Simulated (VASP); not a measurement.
LuAlN2:

```xyz
4
Lattice="1.5418 0.8901 5.0620 -1.5418 0.8901 5.0620 0.0000 -1.7803 5.0620" Properties=species:S:1:pos:R:3 pbc="T T T"
Al    1.5418    0.8901    5.0620
Lu    0.0000    0.0000    7.5930
N     0.0000    0.0000    3.9474
N     0.0000    0.0000   11.2385
```

This cell differs from its parent crystal: biaxial xy strain -1.8%.

Base run:

```yaml
Program: VASP 6.6.1
Functional: PBE
Potentials_or_basis: VASP PAW PBE potentials, release 64 (Al, Lu, N)
Cutoff: 600 eV
k_mesh: 10 × 10 × 10
Occupations: fermi-dirac, width 0.02 eV
Spin: no spin polarisation
```

Its results: band gap on the k mesh 0.46 eV (least direct gap 1.99 eV); pressure 13.3 GPa; largest force 0.136 eV/Å.

Task: The run is repeated on the same cell with these changes: functional from PBE to r2SCAN; cutoff from 600 eV to 660 eV; occupations from fermi-dirac, width 0.02 eV to gaussian, width 0.01 eV. What comes out?

Result: Band gap on the k mesh 0.89 eV (least direct gap 2.46 eV); pressure 9.5 GPa; largest force 0.139 eV/Å.

Caveats: spin-orbit coupling is left out, which moves the levels of the heavy elements; the stress differs along the axes, from 8 to 16 GPa (at least some runs); semilocal functionals underestimate gaps, and a narrow one can read as zero (at least some runs); the stress differs along the axes, from 5 to 12 GPa (at least some runs); the PAW data sets were made with another functional, which shifts forces and pressure a little (at least some runs).

A k mesh can miss the band edges.

Wall-clock times with 4 atoms in the input: PBE single point, 13 min; r2SCAN single point, 61 min. They ran on one MPI rank of virtual AMD Turin. Launch command: `mpirun -np 1 vasp_std > vasp.out`. This isn't a like-for-like benchmark. The hosts were shared, so the times are rough.
